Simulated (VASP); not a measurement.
# Rb (I4_1/amd) in VASP: single point with PBE

Aim: the single point of Rb with PBE.

All numbers are computed with VASP 6.6.1; they aren't measurements. Logs are shortened: lines on timing, memory, paths and dates and some standing lists are left out, and cuts for length are marked.

### Step 1. The cell of the first run

The structure is tetragonal, space group I4_1/amd (No. 141). Conventional cell: a = 8.896 Å, b = 8.896 Å, c = 4.785 Å, α = 90.00°, β = 90.00°, γ = 90.00°.

The cell was generated, and may not be a known phase.

### Step 2. Single point, PBE

INCAR reads:

```
PREC = Accurate ; ENCUT = 520
EDIFF = 1E-6 ; ISMEAR = 0
SIGMA = 0.1 ; LREAL = False
LASPH = True ; NELM = 100
ALGO = Normal ; ISIF = 2
LWAVE = False ; LCHARG = False
GGA = PE ; NBANDS = 16
```

KPOINTS reads:

```
regular mesh
0
Gamma
  14 14 14
```

POSCAR reads:

```
Rb
1.0
   -4.4478207954      4.4478207954      2.3924929643
    4.4478207954     -4.4478207954      2.3924929643
    4.4478207954      4.4478207954     -2.3924929643
Rb
2
Direct
    0.2500000000      0.7500000000      0.5000000000
    0.5000000000      0.5000000000      0.0000000000
```

Potentials or basis: VASP PAW PBE potentials, release 64 (Rb_sv).

Launch:

```console
cat potpaw_PBE.64/Rb_sv/POTCAR > POTCAR
mpirun -np 1 vasp_std > vasp.out
```

OUTCAR:

```text
PREC = Accurate
   ENCUT = 520
   EDIFF = 1E-6
   ISMEAR = 0
   LREAL = False
   LASPH = True
   NELM = 100
   ISIF = 2
   GGA = PE

 ion  position               nearest neighbor table
   1  0.250  0.750  0.500-   2 4.61   2 4.61   2 4.61   2 4.61   2 5.72   2 5.72   2 5.72   2 5.72

   2  0.500  0.500  0.000-   1 4.61   1 4.61   1 4.61   1 4.61   1 5.72   1 5.72   1 5.72   1 5.72

  LATTYP: Found a body centered tetragonal cell.
 ALAT       =     8.8956415908
 C/A-ratio  =     0.5379022839

  Lattice vectors:

 A1 = (  -4.4478207954,   4.4478207954,   2.3924929643)
 A2 = (   4.4478207954,  -4.4478207954,   2.3924929643)
 A3 = (   4.4478207954,   4.4478207954,  -2.3924929643)

Analysis of symmetry for initial positions (statically):
=====================================================================
 Subroutine PRICEL returns:
 Original cell was already a primitive cell.

 Routine SETGRP: Setting up the symmetry group for a
 body centered tetragonal supercell.

 Subroutine GETGRP returns: Found 16 space group operations
 (whereof  8 operations were pure point group operations)
 out of a pool of 16 trial point group operations.

The static configuration has the point symmetry D_2d.
 The point group associated with its full space group is D_4h.

Analysis of symmetry for dynamics (positions and initial velocities):
=====================================================================
 Subroutine PRICEL returns:
 Original cell was already a primitive cell.

 Routine SETGRP: Setting up the symmetry group for a
 body centered tetragonal supercell.

 Subroutine GETGRP returns: Found 16 space group operations
 (whereof  8 operations were pure point group operations)
 out of a pool of 16 trial point group operations.

The dynamic configuration has the point symmetry D_2d.
 The point group associated with its full space group is D_4h.

 Subroutine INISYM returns: Found 16 space group operations
 (whereof  8 operations are pure point group operations),
 and found     1 'primitive' translations

----------------------------------------------------------------------------------------

                                     Primitive cell

  volume of cell :     189.3238

  direct lattice vectors                    reciprocal lattice vectors
    -4.447820795  4.447820795  2.392492964     0.000000000  0.112414601  0.208987030
     4.447820795 -4.447820795  2.392492964     0.112414601  0.000000000  0.208987030
     4.447820795  4.447820795 -2.392492964     0.112414601  0.112414601  0.000000000

  length of vectors
     6.729802541  6.729802541  6.729802541     0.237302805  0.237302805  0.158978253

  position of ions in fractional coordinates (direct lattice)
     0.250000000  0.750000000  0.500000000
     0.500000000  0.500000000  0.000000000

  ion indices of the primitive-cell ions
   primitive index   ion index
                 1           1
                 2           2

----------------------------------------------------------------------------------------

 KPOINTS: regular mesh

Automatic generation of k-mesh.
 Grid dimensions read from file:
 generate k-points for:   14   14   14

 Generating k-lattice:

  Cartesian coordinates                     Fractional coordinates (reciprocal lattice)
     0.000000000  0.008029614  0.014927645     0.071428571  0.000000000 -0.000000000
     0.008029614  0.000000000  0.014927645     0.000000000  0.071428571 -0.000000000
     0.008029614  0.008029614  0.000000000     0.000000000  0.000000000  0.071428571

  Length of vectors
     0.016950200  0.016950200  0.011355590

  Shift w.r.t. Gamma in fractional coordinates (k-lattice)
     0.000000000  0.000000000  0.000000000

 Subroutine IBZKPT returns following result:
 ===========================================

 Found    244 irreducible k-points:

 Following reciprocal coordinates:
            Coordinates               Weight
  0.000000  0.000000  0.000000      1.000000
  0.071429 -0.000000  0.000000      8.000000
  0.142857 -0.000000  0.000000      8.000000
  0.214286  0.000000  0.000000      8.000000
  0.285714 -0.000000  0.000000      8.000000
  0.357143 -0.000000  0.000000      8.000000
[... 16 lines left out ...]
  0.214286  0.142857  0.000000     16.000000
  0.285714  0.142857  0.000000     16.000000
 [... further k-points ...]
   k-points           NKPTS =    244   k-points in BZ     NKDIM =    244   number of bands    NBANDS=     16
   number of dos      NEDOS =    301   number of ions     NIONS =      2
   total plane-waves  NPLWV = 125000
   dimension x,y,z NGX =    50 NGY =   50 NGZ =   50
   dimension x,y,z NGXF=   100 NGYF=  100 NGZF=  100
   ions per type =               2
   NGX,Y,Z   is equivalent  to a cutoff of  12.35, 12.35, 12.35 a.u.
   NGXF,Y,Z  is equivalent  to a cutoff of  24.70, 24.70, 24.70 a.u.
 SYSTEM =  unknown system
   PREC   = accura    normal or accurate (medium, high low for compatibility)
   ISTART =      0    job   : 0-new  1-cont  2-samecut
   ICHARG =      2    charge: 1-file 2-atom 10-const
   ISPIN  =      1    spin polarized calculation?
   LNONCOLLINEAR =      F non collinear calculations
   LSORBIT =      F    spin-orbit coupling
   LASPH  =      T    aspherical Exc in radial PAW
   ENCUT  =  520.0 eV  38.22 Ry    6.18 a.u.  12.51 12.51 12.51*2*pi/ulx,y,z
   NELM   =    100;   NELMIN=  2; NELMDL= -5     # of ELM steps
   EDIFF  = 0.1E-05   stopping-criterion for ELM
   LREAL  =      F    real-space projection
   EDIFFG = 0.1E-04   stopping-criterion for IOM
   NSW    =      0    number of steps for IOM
   IBRION =     -1    ionic relax: 0-MD 1-quasi-New 2-CG
   NFREE  =      0    steps in history (QN), initial steepest desc. (CG)
   ISIF   =      2    stress and relaxation
   ISYM   =      2    0-nonsym 1-usesym 2-fastsym
   POTIM  = 0.5000    time-step for ionic-motion
   TEBEG  =    0.0;   TEEND  =   0.0 temperature during run
   PSTRESS=    0.0 pullay stress
   NELECT =      18.0000    total number of electrons
   NUPDOWN=      -1.0000    fix difference up-down
   EMIN   =  10.00;   EMAX   =-10.00  energy-range for DOS
   EFERMI =   0.00;   METHOD = LEGACY
   ISMEAR =     0;   SIGMA  =   0.10  broadening in eV -4-tet -1-fermi 0-gaus
   EFERMI_NEDOS =   21; number of points for ismear=-14 and -15
   IALGO  =     38    algorithm
   IMIX   =      4    mixing-type and parameters
     AMIX     =   0.40;   BMIX     =  1.00
     AMIX_MAG =   1.60;   BMIX_MAG =  1.00
  volume/ion in A,a.u.               =      94.66       638.81
  Fermi-wavevector in a.u.,A,eV,Ry     =   0.747189  1.411983  7.596020  0.558292
  Thomas-Fermi vector in A             =   1.843186
   LORBIT       =      0    0 simple, 1 ext, 2 COOP (PROOUT), +10 PAW based schemes
   GGA     = PE    functional components
   LHFCALC =     F    Hartree Fock is set to
   AEXX    =    0.0000 exact exchange contribution
   IVDW    =     0    specifies the selected vdW correction
   LEPSILON=     F    determine dielectric tensor
   LRPA    =     F    only Hartree local field effects (RPA)
 non-spin polarized calculation
 Gauss-broadening in eV      SIGMA  =   0.10
  energy-cutoff  :      520.00
  volume of cell :      189.32
 maximum number of plane-waves:      5157
   NGX = 25   NGY = 25   NGZ = 25

 number of electron      18.0000000 magnetization

 Free energy of the ion-electron system (eV)
  ---------------------------------------------------
  ext. energy  EPLUGINS =         0.00000000
  ---------------------------------------------------
  free energy    TOTEN  =        -1.75892345 eV

  energy without entropy =       -1.74887334  energy(sigma->0) =       -1.75389839

 E-fermi :  -0.0554     XC(G=0):  -5.3659

 val. band max:       -0.0598713017   @ k =  -0.4286  -0.4286   0.3571
 cond. band min:      -0.0448464740   @ k =   0.4286   0.1429   0.0714
 fundamental gap:      0.0150248278
 Fermi energy:        -0.0554113463

 k-point     1 :       0.0000    0.0000    0.0000
  band No.  band energies     occupation
      1     -29.0764      2.00000
      2     -29.0671      2.00000
      3     -13.2124      2.00000
      4     -13.2124      2.00000
      5     -13.1119      2.00000
      6     -13.1105      2.00000
[... 8 lines left out ...]
     15       2.9750      0.00000
     16       4.3255      0.00000

 k-point     2 :       0.0714   -0.0000    0.0000
  band No.  band energies     occupation
      1     -29.0762      2.00000
      2     -29.0671      2.00000
      3     -13.2121      2.00000
      4     -13.2106      2.00000
      5     -13.1173      2.00000
      6     -13.1148      2.00000
[... 8 lines left out ...]
     15       2.9793      0.00000
     16       3.8720      0.00000

 k-point     3 :       0.1429   -0.0000    0.0000
  band No.  band energies     occupation
      1     -29.0755      2.00000
      2     -29.0670      2.00000
      3     -13.2110      2.00000
      4     -13.2054      2.00000
      5     -13.1297      2.00000
      6     -13.1265      2.00000
[... 8 lines left out ...]
     15       2.9481      0.00000
     16       3.4532      0.00000

 k-point     4 :       0.2143    0.0000    0.0000
  band No.  band energies     occupation
      1     -29.0746      2.00000
      2     -29.0669      2.00000
      3     -13.2094      2.00000
      4     -13.1982      2.00000
      5     -13.1473      2.00000
      6     -13.1421      2.00000
[... 8 lines left out ...]
     15       2.8139      0.00000
     16       3.1378      0.00000

 k-point     5 :       0.2857   -0.0000    0.0000
  band No.  band energies     occupation
      1     -29.0734      2.00000
      2     -29.0668      2.00000
      3     -13.2077      2.00000
      4     -13.1925      2.00000
      5     -13.1664      2.00000
      6     -13.1562      2.00000
[... 8 lines left out ...]
     15       2.9133      0.00000
     16       2.9987      0.00000

 k-point     6 :       0.3571   -0.0000    0.0000
  band No.  band energies     occupation
      1     -29.0724      2.00000
      2     -29.0668      2.00000
      3     -13.2061      2.00000
      4     -13.1953      2.00000
      5     -13.1825      2.00000
      6     -13.1606      2.00000
[... 8 lines left out ...]
     15       2.7978      0.00000
     16       3.0779      0.00000

 k-point     7 :       0.4286    0.0000    0.0000
  band No.  band energies     occupation
      1     -29.0715      2.00000
      2     -29.0669      2.00000
      3     -13.2050      2.00000
      4     -13.2034      2.00000
      5     -13.1930      2.00000
      6     -13.1557      2.00000
[... 8 lines left out ...]
     15       2.6025      0.00000
     16       3.2853      0.00000

 k-point     8 :       0.5000   -0.0000    0.0000
  band No.  band energies     occupation
      1     -29.0712      2.00000
      2     -29.0669      2.00000
      3     -13.2070      2.00000
      4     -13.2046      2.00000
      5     -13.1967      2.00000
      6     -13.1512      2.00000
[... 8 lines left out ...]
     15       2.5097      0.00000
     16       3.4246      0.00000

 k-point     9 :       0.0714    0.0714    0.0000
  band No.  band energies     occupation
      1     -29.0756      2.00000
      2     -29.0669      2.00000
      3     -13.2092      2.00000
      4     -13.2092      2.00000
      5     -13.1277      2.00000
      6     -13.1272      2.00000
[... 8 lines left out ...]
     15       2.9971      0.00000
     16       3.4072      0.00000
[... 172 lines left out ...]
 k-point    19 :      -0.2143    0.0714    0.0000
  band No.  band energies     occupation
      1     -29.0752      2.00000
      2     -29.0673      2.00000
      3     -13.2106      2.00000
      4     -13.1996      2.00000
      5     -13.1342      2.00000
      6     -13.1260      2.00000
[... 8 lines left out ...]
     15       2.8670      0.00000
     16       3.4308      0.00000

 k-point    20 :      -0.1429    0.0714    0.0000
  band No.  band energies     occupation
      1     -29.0760      2.00000
      2     -29.0673      2.00000
      3     -13.2114      2.00000
      4     -13.2069      2.00000
      5     -13.1220      2.00000
      6     -13.1149      2.00000
[... 8 lines left out ...]
     15       2.9171      0.00000
     16       3.8619      0.00000

 k-point    21 :      -0.0714    0.0714    0.0000
  band No.  band energies     occupation
      1     -29.0763      2.00000
      2     -29.0672      2.00000
      3     -13.2113      2.00000
      4     -13.2113      2.00000
      5     -13.1158      2.00000
      6     -13.1117      2.00000
[... 8 lines left out ...]
     15       2.9421      0.00000
     16       4.3423      0.00000

 k-point    22 :       0.1429    0.1429    0.0000
  band No.  band energies     occupation
      1     -29.0738      2.00000
      2     -29.0665      2.00000
      3     -13.2034      2.00000
      4     -13.2017      2.00000
      5     -13.1624      2.00000
      6     -13.1610      2.00000
[... 8 lines left out ...]
     15       2.7938      0.00000
     16       3.0671      0.00000

 k-point    23 :       0.2143    0.1429    0.0000
  band No.  band energies     occupation
      1     -29.0728      2.00000
      2     -29.0664      2.00000
      3     -13.2045      2.00000
      4     -13.1981      2.00000
      5     -13.1775      2.00000
      6     -13.1732      2.00000
[... 8 lines left out ...]
     15       2.7896      0.00000
     16       2.9303      0.00000

 k-point    24 :       0.2857    0.1429    0.0000
  band No.  band energies     occupation
      1     -29.0718      2.00000
      2     -29.0666      2.00000
      3     -13.2091      2.00000
      4     -13.1979      2.00000
      5     -13.1885      2.00000
      6     -13.1728      2.00000
[... 8 lines left out ...]
     15       2.6659      0.00000
     16       2.9812      0.00000

 [... further k-points ...]
[... 5 lines left out ...]
  --------------------------------------------------------------------------------------
  -------------------------------------------------------------------------------------
  Total        0.0133800      0.0133800      0.0107758      0.0000000      0.0000000      0.0000000
  in kB        0.1132297      0.1132297      0.0911918      0.0000000      0.0000000      0.0000000
  external PRESSURE =       0.1058838 kB  Pullay stress =       0.0000000 kB

 VOLUME and BASIS-vectors are now :
 -----------------------------------------------------------------------------
  energy-cutoff  :      520.00
  volume of cell :      189.32
      direct lattice vectors                 reciprocal lattice vectors
    -4.447820795  4.447820795  2.392492964     0.000000000  0.112414601  0.208987030
     4.447820795 -4.447820795  2.392492964     0.112414601  0.000000000  0.208987030
     4.447820795  4.447820795 -2.392492964     0.112414601  0.112414601  0.000000000

 POSITION                                       TOTAL-FORCE (eV/Angst)
 -----------------------------------------------------------------------------------
      4.44782      0.00000      1.19625        -0.000000      0.000000      0.000000
      0.00000      0.00000      2.39249         0.000000     -0.000000     -0.000000
 -----------------------------------------------------------------------------------
    total drift:                               -0.000000      0.000000     -0.000000

  FREE ENERGIE OF THE ION-ELECTRON SYSTEM (eV)
  ---------------------------------------------------
  free  energy   TOTEN  =        -1.7589234489 eV

  energy  without entropy=       -1.7488733353  energy(sigma->0) =       -1.75389839
```

It took 7.4 min on 1 thread of Intel Xeon Platinum 8488C (Sapphire Rapids), shared host; peak memory 0.76 GiB.

What came out:

```
Free energy            : -1.7589 eV
Pressure               : 0.0 GPa
Band gap on the k mesh : zero (bands 9 and 10 overlap by 1.45 eV)
```
